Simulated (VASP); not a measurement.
# CoW3 (Cmmm) in VASP: single point with PBEsol

Aim: the single point of CoW3 with PBEsol.

Program: VASP 6.6.1. These are calculated values, not measurements. Logs are shortened: lines on timing, memory, paths and dates and some standing lists are left out, and cuts for length are marked.

### 1 The cell of the first run

Symmetry: Cmmm, No. 65, orthorhombic system. Conventional cell: a = 5.347 Å, b = 5.566 Å, c = 3.858 Å, α = 90.00°, β = 90.00°, γ = 90.00°. Co (site symmetry mmm) has 12 W at 2.67 to 2.78 Å within 3.5 Å. Within 3.5 Å of W (site symmetry mmm) lie 4 Co at 2.67 to 2.78 Å and 8 W at 2.73 Å. Within 3.5 Å of W (site symmetry 2/m) lie 8 W at 2.67 to 2.78 Å and 4 Co at 2.73 Å.

### 2 Single point, PBEsol (strain -0.0400 x Voigt [0, 0, 0, 1, 0, 0])

The input, INCAR:

```
  PREC = Accurate
  ENCUT = 520
  EDIFF = 1E-7
  ISMEAR = 0
  SIGMA = 0.15
  LREAL = F
  LASPH = T
  NELM = 80
  ALGO = Fast
  ISIF = 2
  LWAVE = F
  LCHARG = T
  GGA = PS
  LELF = T
  LVHAR = T
  NBANDS = 34
```

The input, KPOINTS:

```
Automatic mesh
0
Gamma
  12 12 12
```

The input, POSCAR:

```
CoW3
1.0
    3.8582449849      0.0000000000      0.0000000000
    0.0000000000      3.8582449849     -0.0771648997
    0.0000000000     -0.0771648997      3.8582449849
Co W
1 3
Direct
    0.0000000000      0.0000000000      0.0000000000
    0.0000000000      0.5000000000      0.5000000000
    0.5000000000      0.0000000000      0.5000000000
    0.5000000000      0.5000000000      0.0000000000
```

Potentials or basis: VASP PAW PBE potentials, release 64 (Co, W_sv).

Started as:

```
cat potpaw_PBE.64/Co/POTCAR potpaw_PBE.64/W_sv/POTCAR > POTCAR
mpirun -np 1 vasp_std > vasp.out
```

OUTCAR:

```text
PREC = Accurate
   ENCUT = 520
   EDIFF = 1E-7
   ISMEAR = 0
   LREAL = F
   LASPH = T
   NELM = 80
   ISIF = 2
   GGA = PS

 ion  position               nearest neighbor table
   1  0.000  0.000  0.000-   2 2.67   2 2.67   4 2.73   3 2.73   4 2.73   3 2.73   3 2.73   4 2.73
                             3 2.73   4 2.73   2 2.78   2 2.78
   2  0.000  0.500  0.500-   1 2.67   1 2.67   4 2.73   4 2.73   3 2.73   3 2.73   3 2.73   4 2.73
                             4 2.73   3 2.73   1 2.78   1 2.78
   3  0.500  0.000  0.500-   4 2.67   4 2.67   1 2.73   1 2.73   2 2.73   2 2.73   1 2.73   2 2.73
                             1 2.73   2 2.73   4 2.78   4 2.78
   4  0.500  0.500  0.000-   3 2.67   3 2.67   1 2.73   2 2.73   1 2.73   2 2.73   1 2.73   2 2.73
                             2 2.73   1 2.73   3 2.78   3 2.78

  LATTYP: Found a base centered orthorhombic cell.
 ALAT       =     5.3472547369
 B/A-ratio  =     1.0408163265
 C/A-ratio  =     0.7215375318

  Lattice vectors:

 A1 = (   0.0000000000,   3.8582449849,  -0.0771648997)
 A2 = (   0.0000000000,  -0.0771648997,   3.8582449849)
 A3 = (   3.8582449849,   0.0000000000,   0.0000000000)

Analysis of symmetry for initial positions (statically):
=====================================================================
 Subroutine PRICEL returns:
 Original cell was already a primitive cell.

 Routine SETGRP: Setting up the symmetry group for a
 base centered orthorhombic supercell.

 Subroutine GETGRP returns: Found  8 space group operations
 (whereof  8 operations were pure point group operations)
 out of a pool of  8 trial point group operations.

The static configuration has the point symmetry D_2h.

Analysis of symmetry for dynamics (positions and initial velocities):
=====================================================================
 Subroutine PRICEL returns:
 Original cell was already a primitive cell.

 Routine SETGRP: Setting up the symmetry group for a
 base centered orthorhombic supercell.

 Subroutine GETGRP returns: Found  8 space group operations
 (whereof  8 operations were pure point group operations)
 out of a pool of  8 trial point group operations.

The dynamic configuration has the point symmetry D_2h.

 Subroutine INISYM returns: Found  8 space group operations
 (whereof  8 operations are pure point group operations),
 and found     1 'primitive' translations

----------------------------------------------------------------------------------------

                                     Primitive cell

  volume of cell :      57.4111

  direct lattice vectors                    reciprocal lattice vectors
     3.858244985  0.000000000  0.000000000     0.259185201  0.000000000  0.000000000
     0.000000000  3.858244985 -0.077164900     0.000000000  0.259288916  0.005185778
     0.000000000 -0.077164900  3.858244985     0.000000000  0.005185778  0.259288916

  length of vectors
     3.858244985  3.859016557  3.859016557     0.259185201  0.259340769  0.259340769

  position of ions in fractional coordinates (direct lattice)
     0.000000000  0.000000000  0.000000000
     0.000000000  0.500000000  0.500000000
     0.500000000  0.000000000  0.500000000
     0.500000000  0.500000000  0.000000000

  ion indices of the primitive-cell ions
   primitive index   ion index
                 1           1
                 2           2
                 3           3
                 4           4

----------------------------------------------------------------------------------------

 KPOINTS: Automatic mesh

Automatic generation of k-mesh.
 Grid dimensions read from file:
 generate k-points for:   12   12   12

 Generating k-lattice:

  Cartesian coordinates                     Fractional coordinates (reciprocal lattice)
     0.021598767  0.000000000  0.000000000     0.083333333  0.000000000  0.000000000
     0.000000000  0.021607410  0.000432148     0.000000000  0.083333333  0.000000000
     0.000000000  0.000432148  0.021607410     0.000000000  0.000000000  0.083333333

  Length of vectors
     0.021598767  0.021611731  0.021611731

  Shift w.r.t. Gamma in fractional coordinates (k-lattice)
     0.000000000  0.000000000  0.000000000

 Subroutine IBZKPT returns following result:
 ===========================================

 Found    301 irreducible k-points:

 Following reciprocal coordinates:
            Coordinates               Weight
  0.000000  0.000000  0.000000      1.000000
  0.083333  0.000000  0.000000      2.000000
  0.166667  0.000000  0.000000      2.000000
  0.250000  0.000000  0.000000      2.000000
  0.333333  0.000000  0.000000      2.000000
  0.416667  0.000000  0.000000      2.000000
[... 16 lines left out ...]
  0.083333  0.250000 -0.000000      8.000000
  0.166667  0.250000 -0.000000      8.000000
 [... further k-points ...]
   k-points           NKPTS =    301   k-points in BZ     NKDIM =    301   number of bands    NBANDS=     34
   number of dos      NEDOS =    301   number of ions     NIONS =      4
   total plane-waves  NPLWV =  27000
   dimension x,y,z NGX =    30 NGY =   30 NGZ =   30
   dimension x,y,z NGXF=    60 NGYF=   60 NGZF=   60
   ions per type =               1   3
   NGX,Y,Z   is equivalent  to a cutoff of  12.93, 12.92, 12.92 a.u.
   NGXF,Y,Z  is equivalent  to a cutoff of  25.85, 25.85, 25.85 a.u.
 SYSTEM =  unknown system
   PREC   = accura    normal or accurate (medium, high low for compatibility)
   ISTART =      0    job   : 0-new  1-cont  2-samecut
   ICHARG =      2    charge: 1-file 2-atom 10-const
   ISPIN  =      1    spin polarized calculation?
   LNONCOLLINEAR =      F non collinear calculations
   LSORBIT =      F    spin-orbit coupling
   LASPH  =      T    aspherical Exc in radial PAW
   ENCUT  =  520.0 eV  38.22 Ry    6.18 a.u.   7.17  7.18  7.18*2*pi/ulx,y,z
   NELM   =     80;   NELMIN=  2; NELMDL= -5     # of ELM steps
   EDIFF  = 0.1E-06   stopping-criterion for ELM
   LREAL  =      F    real-space projection
   EDIFFG = 0.1E-05   stopping-criterion for IOM
   NSW    =      0    number of steps for IOM
   IBRION =     -1    ionic relax: 0-MD 1-quasi-New 2-CG
   NFREE  =      0    steps in history (QN), initial steepest desc. (CG)
   ISIF   =      2    stress and relaxation
   ISYM   =      2    0-nonsym 1-usesym 2-fastsym
   POTIM  = 0.5000    time-step for ionic-motion
   TEBEG  =    0.0;   TEEND  =   0.0 temperature during run
   PSTRESS=    0.0 pullay stress
   NELECT =      51.0000    total number of electrons
   NUPDOWN=      -1.0000    fix difference up-down
   EMIN   =  10.00;   EMAX   =-10.00  energy-range for DOS
   EFERMI =   0.00;   METHOD = LEGACY
   ISMEAR =     0;   SIGMA  =   0.15  broadening in eV -4-tet -1-fermi 0-gaus
   EFERMI_NEDOS =   21; number of points for ismear=-14 and -15
   IALGO  =     68    algorithm
   IMIX   =      4    mixing-type and parameters
     AMIX     =   0.40;   BMIX     =  1.00
     AMIX_MAG =   1.60;   BMIX_MAG =  1.00
  volume/ion in A,a.u.               =      14.35        96.86
  Fermi-wavevector in a.u.,A,eV,Ry     =   1.573740  2.973938 33.696976  2.476658
  Thomas-Fermi vector in A             =   2.674979
   LORBIT       =      0    0 simple, 1 ext, 2 COOP (PROOUT), +10 PAW based schemes
   GGA     = PS    functional components
   LHFCALC =     F    Hartree Fock is set to
   AEXX    =    0.0000 exact exchange contribution
   IVDW    =     0    specifies the selected vdW correction
   LEPSILON=     F    determine dielectric tensor
   LRPA    =     F    only Hartree local field effects (RPA)
 non-spin polarized calculation
 RMM-DIIS sequential band-by-band and
 Gauss-broadening in eV      SIGMA  =   0.15
  energy-cutoff  :      520.00
  volume of cell :       57.41
 maximum number of plane-waves:      1568
 NGX is ok and might be reduce to    30
   NGX = 15   NGY = 15   NGZ = 15

 number of electron      51.0000021 magnetization

 Free energy of the ion-electron system (eV)
  ---------------------------------------------------
  ext. energy  EPLUGINS =         0.00000000
  ---------------------------------------------------
  free energy    TOTEN  =       -48.11814214 eV

  energy without entropy =      -48.06542381  energy(sigma->0) =      -48.09178298

 E-fermi :  10.8272     XC(G=0): -13.8125

 val. band max:       10.8265798189   @ k =   0.1667   0.4167  -0.0000
 cond. band min:      10.8291351715   @ k =   0.4167   0.5000   0.4167
 fundamental gap:      0.0025553526
 Fermi energy:        10.8271598579

 k-point     1 :       0.0000    0.0000    0.0000
  band No.  band energies     occupation
      1     -62.7762      2.00000
      2     -62.5885      2.00000
      3     -62.5826      2.00000
      4     -27.6119      2.00000
      5     -27.5314      2.00000
      6     -27.4613      2.00000
[... 26 lines left out ...]
     33      16.7524      0.00000
     34      17.7122      0.00000

 k-point     2 :       0.0833    0.0000    0.0000
  band No.  band energies     occupation
      1     -62.7733      2.00000
      2     -62.5914      2.00000
      3     -62.5826      2.00000
      4     -27.6017      2.00000
      5     -27.5146      2.00000
      6     -27.4501      2.00000
[... 26 lines left out ...]
     33      16.5730      0.00000
     34      17.6429      0.00000

 k-point     3 :       0.1667    0.0000    0.0000
  band No.  band energies     occupation
      1     -62.7650      2.00000
      2     -62.5998      2.00000
      3     -62.5825      2.00000
      4     -27.5725      2.00000
      5     -27.4652      2.00000
      6     -27.4174      2.00000
[... 26 lines left out ...]
     33      16.0663      0.00000
     34      17.8177      0.00000
[... 704 lines left out ...]
 k-point    23 :       0.0833    0.2500   -0.0000
  band No.  band energies     occupation
      1     -62.7493      2.00000
      2     -62.6092      2.00000
      3     -62.5885      2.00000
      4     -27.4934      2.00000
      5     -27.4322      2.00000
      6     -27.3215      2.00000
[... 26 lines left out ...]
     33      15.4461      0.00000
     34      17.2601      0.00000

 k-point    24 :       0.1667    0.2500   -0.0000
  band No.  band energies     occupation
      1     -62.7420      2.00000
      2     -62.6117      2.00000
      3     -62.5933      2.00000
      4     -27.5119      2.00000
      5     -27.4001      2.00000
      6     -27.2498      2.00000
[... 26 lines left out ...]
     33      15.4088      0.00000
     34      16.4964      0.00000

 [... further k-points ...]

------------------------ aborting loop because EDIFF is reached ----------------------------------------

  FORCE on cell =-STRESS in cart. coord.  units (eV):
  Direction    XX          YY          ZZ          XY          YZ          ZX
  --------------------------------------------------------------------------------------
  -------------------------------------------------------------------------------------
  Total        0.2942564      0.4200128      0.4200128      0.0000000      1.8579057      0.0000000
  in kB        8.2118472     11.7213452     11.7213452      0.0000000     51.8487860      0.0000000
  external PRESSURE =      10.5515125 kB  Pullay stress =       0.0000000 kB

 VOLUME and BASIS-vectors are now :
 -----------------------------------------------------------------------------
  energy-cutoff  :      520.00
  volume of cell :       57.41
      direct lattice vectors                 reciprocal lattice vectors
     3.858244985  0.000000000  0.000000000     0.259185201  0.000000000  0.000000000
     0.000000000  3.858244985 -0.077164900     0.000000000  0.259288916  0.005185778
     0.000000000 -0.077164900  3.858244985     0.000000000  0.005185778  0.259288916

 POSITION                                       TOTAL-FORCE (eV/Angst)
 -----------------------------------------------------------------------------------
      0.00000      0.00000      0.00000         0.000000      0.000000      0.000000
      0.00000      1.89054      1.89054         0.000000     -0.000000      0.000000
      1.92912     -0.03858      1.92912         0.000000     -0.000000      0.000000
      1.92912      1.92912     -0.03858         0.000000      0.000000      0.000000
 -----------------------------------------------------------------------------------
    total drift:                                0.000000      0.000000     -0.000000

  FREE ENERGIE OF THE ION-ELECTRON SYSTEM (eV)
  ---------------------------------------------------
  free  energy   TOTEN  =       -48.1181421428 eV

  energy  without entropy=      -48.0654238111  energy(sigma->0) =      -48.09178298
```

It took 5.5 min on 1 thread of Intel Xeon 6975P-C (Granite Rapids), shared host; peak memory 0.54 GiB.

Results:

| Quantity | Value |
| --- | --- |
| Free energy | -48.1181 eV |
| Pressure | 1.1 GPa |
| Band gap on the k mesh | zero (an odd number of electrons rules out a gap without spin polarisation) |

Stress tensor (GPa, compression positive):
```
0.82 0.00 0.00
0.00 1.17 5.18
0.00 5.18 1.17
```

Levels at points of the mesh, in eV from the Fermi level:
```csv
k point,band 22,band 23,band 24,band 25,band 26,band 27,band 28,band 29
"(0.00, 0.00, 0.00)",-0.88,0.40,0.41,2.83,3.01,3.16,3.17,3.18
"(0.50, 0.00, 0.00)",-1.87,-1.07,0.04,0.12,0.38,0.65,1.01,1.57
"(0.00, 0.50, 0.00)",-1.98,-1.07,0.04,0.24,0.25,0.65,1.00,1.87
"(0.50, 0.50, 0.00)",-2.02,-2.01,-1.85,-0.99,0.57,0.58,1.01,1.01
"(0.00, 0.50, 0.50)",-2.00,-1.92,-1.83,-1.01,0.48,0.57,0.70,1.13
"(0.50, 0.50, 0.50)",-1.13,-0.77,-0.58,0.34,0.46,0.72,1.34,2.35
```

Caveat: the cell differs from its parent crystal (strain -0.0400 x Voigt [0, 0, 0, 1, 0, 0]); the PAW data sets were made with another functional, which shifts forces and pressure a little; spin-orbit coupling is left out, which moves the levels of the heavy elements; the run has no spin polarisation. Spin polarisation is off, so any magnetic state and its effect on volume and gap are missing.
